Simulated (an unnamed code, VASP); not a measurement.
InRu3: VASP beside the unnamed code

```xyz
8
Lattice="3.3352 1.9256 4.0817 -3.3352 1.9256 4.0817 0.0000 -3.8512 4.0817" Properties=species:S:1:pos:R:3 pbc="T T T"
In    0.0000    0.0000    0.0000
In    0.0000    0.0000    6.1225
Ru   -0.6565    1.9256    7.1429
Ru   -1.3393   -1.5314    7.1429
Ru    1.9959   -0.3942    7.1429
Ru    0.6565   -1.9256    5.1021
Ru    1.3393    1.5314    5.1021
Ru   -1.9959    0.3942    5.1021
```

Alike in both runs: task single point; functional PBE; k mesh 3 × 3 × 3; occupations gaussian, width 0.1 eV; no spin polarisation.

|  | VASP | unnamed code |
| --- | --- | --- |
| version | VASP 6.6.1 | unnamed code |
| potentials or method | VASP PAW PBE potentials, release 64 (In_d, Ru_pv) | scalar-relativistic, plane waves, PAW |
| plane-wave cutoff (eV) | 520 | 420 |
| valence electrons in the cell | 110 | 122 |

|  | VASP | unnamed code | unnamed code less VASP |
| --- | --- | --- | --- |
| gap on the k mesh at the Fermi level (eV) | none | none | - |
| rms of the force components (eV/Å) | 1.901 | 1.894 | -0.0071 |

Atom by atom the forces differ by 0.007 eV/Å (rms over components). A gap of «none» marks a metal or a gap that the smearing closes. VASP's potentials hold 110 valence electrons a cell and the unnamed code's 122, so a difference there can come from the potentials and not from the codes.

The k mesh is coarse, so the values compare programs but aren't converged.

Cost of the runs:

|  | VASP | unnamed code |
| --- | --- | --- |
| wall time | not given | 4.7 s |
| run on | 1 core | 1 thread |
| processor | Intel Xeon Platinum 8488C (Sapphire Rapids) | Arm Neoverse V1 |
| launch command | `mpirun -np 1 vasp_std > vasp.out` | `dft run input.yaml --threads 1 --pin off --max-ram 2560MiB --backend cpu --events-out ev --progress --plain --runs-dir out` |

Each run was timed once on a shared host, so it is rough. A run may also have computed things that aren't shown. The unnamed code was a development build.
